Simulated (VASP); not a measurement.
# MoS2 (v_r1.pb) in VASP: single point with PBEsol+D3(BJ)

Aim: the single point of MoS2 (v_r1.pb) with PBEsol+D3(BJ).

Everything below comes from runs of VASP 6.6.1. Logs are shortened: lines on timing, memory, paths and dates and some standing lists are left out, and cuts for length are marked.

### 1 The cell of the first run

The cell holds a slab with vacuum, 3 atoms: a = 3.117 Å, b = 3.117 Å, c = 25.082 Å, α = 90.00°, β = 90.00°, γ = 120.00°.

### 2 Single point, PBEsol+D3(BJ)

INCAR

```
SYSTEM = MoS2
PREC     = Accurate       ! precision mode
ENCUT    = 400            ! plane-wave cutoff, eV
EDIFF    = 1E-6           ! SCF threshold, eV
ISMEAR   = 0              ! smearing method
SIGMA    = 0.04           ! smearing width, eV
LREAL    = .FALSE.        ! projectors in reciprocal space
LASPH    = .TRUE.         ! aspherical terms in the spheres
NELM     = 120            ! most SCF steps
ALGO     = Normal         ! electronic algorithm
ISIF     = 2              ! what is computed and relaxed
LWAVE    = .FALSE.        ! write WAVECAR
LCHARG   = .TRUE.         ! write CHGCAR
LDIPOL   = .TRUE.       
IDIPOL   = 3            
DIPOL    = 0.5 0.5 0.641
GGA      = PS             ! functional
IVDW     = 12             ! dispersion correction
LELF     = .TRUE.         ! ELF
LVHAR    = .TRUE.       
LVACPOTAV= .TRUE.       
NBANDS   = 20             ! bands
GGA_COMPAT= .FALSE.      
NELMDL   = -8
```

KPOINTS

```
regular mesh
0
G
  12 12 1
  0 0 0
```

POSCAR

```
MoS2
1.0
    3.1167675956      0.0000000000      0.0000000000
   -1.5583837978      2.6991999155      0.0000000000
    0.0000000000      0.0000000000     25.0818443096
S Mo
2 1
Direct
    0.6666666667      0.3333333333      0.5779655877
    0.6666666667      0.3333333333      0.7034850475
    0.3333333333      0.6666666667      0.6411235450
```

Potentials or basis: VASP PAW PBE potentials, release 64 (S, Mo_sv).

On the command line:

```
> cat potpaw_PBE.64/S/POTCAR potpaw_PBE.64/Mo_sv/POTCAR > POTCAR
> mpirun -np 1 vasp_std > vasp.out
```

OUTCAR:

```text
SYSTEM = MoS2
   PREC = Accurate
   ENCUT = 400
   EDIFF = 1E-6
   ISMEAR = 0
   LREAL = .FALSE.
   LASPH = .TRUE.
   NELM = 120
   ISIF = 2
   GGA = PS
   IVDW = 12
   NELMDL = -8
 IVDW          = 12

 ion  position               nearest neighbor table
   1  0.667  0.333  0.578-   3 2.40   3 2.40   3 2.40
   2  0.667  0.333  0.703-   3 2.38   3 2.38   3 2.38
   3  0.333  0.667  0.641-   2 2.38   2 2.38   2 2.38   1 2.40   1 2.40   1 2.40

  LATTYP: Found a hexagonal cell.
 ALAT       =     3.1167675956
 C/A-ratio  =     8.0473899770

  Lattice vectors:

 A1 = (   3.1167675956,   0.0000000000,   0.0000000000)
 A2 = (  -1.5583837978,   2.6991999155,   0.0000000000)
 A3 = (   0.0000000000,   0.0000000000,  25.0818443096)

Analysis of symmetry for initial positions (statically):
=====================================================================
 Subroutine PRICEL returns:
 Original cell was already a primitive cell.

 Routine SETGRP: Setting up the symmetry group for a
 hexagonal supercell.

 Subroutine GETGRP returns: Found  6 space group operations
 (whereof  6 operations were pure point group operations)
 out of a pool of 24 trial point group operations.

The static configuration has the point symmetry C_3v.

Analysis of symmetry for dynamics (positions and initial velocities):
=====================================================================
 Subroutine PRICEL returns:
 Original cell was already a primitive cell.

 Routine SETGRP: Setting up the symmetry group for a
 hexagonal supercell.

 Subroutine GETGRP returns: Found  6 space group operations
 (whereof  6 operations were pure point group operations)
 out of a pool of 24 trial point group operations.

The dynamic configuration has the point symmetry C_3v.

 Subroutine INISYM returns: Found  6 space group operations
 (whereof  6 operations are pure point group operations),
 and found     1 'primitive' translations

----------------------------------------------------------------------------------------

                                     Primitive cell

  volume of cell :     211.0080

  direct lattice vectors                    reciprocal lattice vectors
     3.116767596  0.000000000  0.000000000     0.320845225  0.185240077  0.000000000
    -1.558383798  2.699199915  0.000000000     0.000000000  0.370480154  0.000000000
     0.000000000  0.000000000 25.081844310     0.000000000  0.000000000  0.039869476

  length of vectors
     3.116767596  3.116767596 25.081844310     0.370480154  0.370480154  0.039869476

  position of ions in fractional coordinates (direct lattice)
     0.666666667  0.333333333  0.577965588
     0.666666667  0.333333333  0.703485048
     0.333333333  0.666666667  0.641123545

  ion indices of the primitive-cell ions
   primitive index   ion index
                 1           1
                 2           2
                 3           3

----------------------------------------------------------------------------------------

 KPOINTS: regular mesh

Automatic generation of k-mesh.
 Grid dimensions read from file:
 generate k-points for:   12   12    1

 Generating k-lattice:

  Cartesian coordinates                     Fractional coordinates (reciprocal lattice)
     0.026737102  0.015436673  0.000000000     0.083333333 -0.000000000  0.000000000
     0.000000000  0.030873346  0.000000000     0.000000000  0.083333333  0.000000000
     0.000000000  0.000000000  0.039869476     0.000000000  0.000000000  1.000000000

  Length of vectors
     0.030873346  0.030873346  0.039869476

  Shift w.r.t. Gamma in fractional coordinates (k-lattice)
     0.000000000  0.000000000  0.000000000

 Subroutine IBZKPT returns following result:
 ===========================================

 Found     19 irreducible k-points:

 Following reciprocal coordinates:
            Coordinates               Weight
  0.000000  0.000000  0.000000      1.000000
  0.083333  0.000000  0.000000      6.000000
  0.166667  0.000000  0.000000      6.000000
  0.250000  0.000000  0.000000      6.000000
  0.333333  0.000000  0.000000      6.000000
  0.416667  0.000000  0.000000      6.000000
[... 11 lines left out ...]
  0.333333  0.250000  0.000000     12.000000
  0.333333  0.333333  0.000000      2.000000
   k-points           NKPTS =     19   k-points in BZ     NKDIM =     19   number of bands    NBANDS=     20
   number of dos      NEDOS =    301   number of ions     NIONS =      3
   total plane-waves  NPLWV =  67200
   dimension x,y,z NGX =    20 NGY =   20 NGZ =  168
   dimension x,y,z NGXF=    40 NGYF=   40 NGZF=  336
   ions per type =               2   1
   NGX,Y,Z   is equivalent  to a cutoff of  10.67, 10.67, 11.14 a.u.
   NGXF,Y,Z  is equivalent  to a cutoff of  21.34, 21.34, 22.27 a.u.
 SYSTEM =  MoS2
   PREC   = accura    normal or accurate (medium, high low for compatibility)
   ISTART =      0    job   : 0-new  1-cont  2-samecut
   ICHARG =      2    charge: 1-file 2-atom 10-const
   ISPIN  =      1    spin polarized calculation?
   LNONCOLLINEAR =      F non collinear calculations
   LSORBIT =      F    spin-orbit coupling
   LASPH  =      T    aspherical Exc in radial PAW
   ENCUT  =  400.0 eV  29.40 Ry    5.42 a.u.   5.08  5.08 40.90*2*pi/ulx,y,z
   NELM   =    120;   NELMIN=  2; NELMDL= -8     # of ELM steps
   EDIFF  = 0.1E-05   stopping-criterion for ELM
   LREAL  =      F    real-space projection
   EDIFFG = 0.1E-04   stopping-criterion for IOM
   NSW    =      0    number of steps for IOM
   IBRION =     -1    ionic relax: 0-MD 1-quasi-New 2-CG
   NFREE  =      0    steps in history (QN), initial steepest desc. (CG)
   ISIF   =      2    stress and relaxation
   ISYM   =      2    0-nonsym 1-usesym 2-fastsym
   POTIM  = 0.5000    time-step for ionic-motion
   TEBEG  =    0.0;   TEEND  =   0.0 temperature during run
   PSTRESS=    0.0 pullay stress
   NELECT =      26.0000    total number of electrons
   NUPDOWN=      -1.0000    fix difference up-down
   EMIN   =  10.00;   EMAX   =-10.00  energy-range for DOS
   EFERMI =   0.00;   METHOD = LEGACY
   ISMEAR =     0;   SIGMA  =   0.04  broadening in eV -4-tet -1-fermi 0-gaus
   EFERMI_NEDOS =   21; number of points for ismear=-14 and -15
   IALGO  =     38    algorithm
   IMIX   =      4    mixing-type and parameters
     AMIX     =   0.40;   BMIX     =  1.00
     AMIX_MAG =   1.60;   BMIX_MAG =  1.00
  volume/ion in A,a.u.               =      70.34       474.65
  Fermi-wavevector in a.u.,A,eV,Ry     =   0.814641  1.539448  9.029371  0.663640
  Thomas-Fermi vector in A             =   1.924585
   LORBIT       =      0    0 simple, 1 ext, 2 COOP (PROOUT), +10 PAW based schemes
   GGA     = PS    functional components
   LHFCALC =     F    Hartree Fock is set to
   AEXX    =    0.0000 exact exchange contribution
   IVDW    =    12    specifies the selected vdW correction
   LEPSILON=     F    determine dielectric tensor
   LRPA    =     F    only Hartree local field effects (RPA)
 non-spin polarized calculation
 Gauss-broadening in eV      SIGMA  =   0.04
  energy-cutoff  :      400.00
  volume of cell :      211.01
 maximum number of plane-waves:      3867
   NGX = 11   NGY = 11   NGZ = 81

 dipolmoment           0.000000      0.000000     -0.000437 electrons x Angstroem

 number of electron      26.0000001 magnetization

 dipolmoment           0.000000      0.000000      0.000715 electrons x Angstroem

 Free energy of the ion-electron system (eV)
  ---------------------------------------------------
  ext. energy  EPLUGINS =         0.00000000
  ---------------------------------------------------
  free energy    TOTEN  =       -23.41468282 eV

  energy without entropy =      -23.41468282  energy(sigma->0) =      -23.41468282

 E-fermi :  -2.3652     XC(G=0):  -3.1345

 val. band max:       -2.6805699667   @ k =   0.3333   0.3333   0.0000
 cond. band min:      -0.7959755037   @ k =   0.1667   0.1667   0.0000
 fundamental gap:      1.8845944630
 Fermi energy:        -2.3652265141

 k-point     1 :       0.0000    0.0000    0.0000
  band No.  band energies     occupation
      1     -63.3735      2.00000
      2     -37.6032      2.00000
      3     -37.3052      2.00000
      4     -37.3052      2.00000
      5     -16.9652      2.00000
      6     -15.6419      2.00000
[... 12 lines left out ...]
     19       2.9199      0.00000
     20       3.3677      0.00000

 k-point     2 :       0.0833    0.0000    0.0000
  band No.  band energies     occupation
      1     -63.3701      2.00000
      2     -37.5970      2.00000
      3     -37.3372      2.00000
      4     -37.3124      2.00000
      5     -16.8522      2.00000
      6     -15.5937      2.00000
[... 12 lines left out ...]
     19       3.0624      0.00000
     20       3.5280      0.00000

 k-point     3 :       0.1667    0.0000    0.0000
  band No.  band energies     occupation
      1     -63.3610      2.00000
      2     -37.5796      2.00000
      3     -37.4240      2.00000
      4     -37.3321      2.00000
      5     -16.5302      2.00000
      6     -15.4563      2.00000
[... 12 lines left out ...]
     19       3.4786      0.00000
     20       3.9582      0.00000

 k-point     4 :       0.2500    0.0000    0.0000
  band No.  band energies     occupation
      1     -63.3485      2.00000
      2     -37.5559      2.00000
      3     -37.5409      2.00000
      4     -37.3588      2.00000
      5     -16.0503      2.00000
      6     -15.2532      2.00000
[... 314 lines left out ...]
 k-point    18 :       0.3333    0.2500    0.0000
  band No.  band energies     occupation
      1     -63.3188      2.00000
      2     -37.6890      2.00000
      3     -37.5477      2.00000
      4     -37.4994      2.00000
      5     -14.6520      2.00000
      6     -14.6105      2.00000
[... 12 lines left out ...]
     19       5.6164      0.00000
     20       6.6922      0.00000

 k-point    19 :       0.3333    0.3333    0.0000
  band No.  band energies     occupation
      1     -63.3171      2.00000
      2     -37.6535      2.00000
      3     -37.6028      2.00000
      4     -37.4962      2.00000
      5     -14.5895      2.00000
      6     -14.5314      2.00000
[... 12 lines left out ...]
     19       4.8934      0.00000
     20       6.9834      0.00000

------------------------ aborting loop because EDIFF is reached ----------------------------------------

 Edisp (eV)   -0.74893

 E8    (eV) :    -0.4911

  FORCE on cell =-STRESS in cart. coord.  units (eV):
  Direction    XX          YY          ZZ          XY          YZ          ZX
  --------------------------------------------------------------------------------------
  -------------------------------------------------------------------------------------
  Total      -0.29821    -0.29821    -0.72107    -0.00000     0.00000     0.00000
  in kB      -2.26428    -2.26428    -5.47507    -0.00000     0.00000     0.00000
  external pressure =       -3.33 kB  Pullay stress =        0.00 kB

 VOLUME and BASIS-vectors are now :
 -----------------------------------------------------------------------------
  energy-cutoff  :      400.00
  volume of cell :      211.01
      direct lattice vectors                 reciprocal lattice vectors
     3.116767596  0.000000000  0.000000000     0.320845225  0.185240077  0.000000000
    -1.558383798  2.699199915  0.000000000     0.000000000  0.370480154  0.000000000
     0.000000000  0.000000000 25.081844310     0.000000000  0.000000000  0.039869476

 POSITION                                       TOTAL-FORCE (eV/Angst)
 -----------------------------------------------------------------------------------
      1.55838      0.89973     14.49644        -0.000000     -0.000000      0.347737
      1.55838      0.89973     17.64470        -0.000000      0.000000     -0.034220
     -0.00000      1.79947     16.08056         0.000000     -0.000000     -0.313517
 -----------------------------------------------------------------------------------
    total drift:                                0.000001     -0.000001     -0.000295

  FREE ENERGIE OF THE ION-ELECTRON SYSTEM (eV)
  ---------------------------------------------------
  free  energy   TOTEN  =       -24.1636122783 eV

  energy  without entropy=      -24.1636122783  energy(sigma->0) =      -24.16361228

 vacuum level on the upper side and lower side of the slab         3.217         3.202
```

Wall time 1.7 min (1 thread of AMD EPYC 7R43 (Zen 3), shared host); peak memory 0.23 GiB.

What came out:

```yaml
Free_energy: -24.1636 eV
Largest_force: 0.348 eV/Å
Band_gap_on_the_k_mesh: 1.88 eV, indirect (least direct gap 1.92 eV)
Dispersion_energy_per_atom: -0.250 eV
```

Forces on the atoms (eV/Å):
```
S    0.000  0.000  0.348
S    0.000  0.000 -0.034
Mo   0.000  0.000 -0.314
```

Caveat: the PAW data sets were made with another functional, which shifts forces and pressure a little.
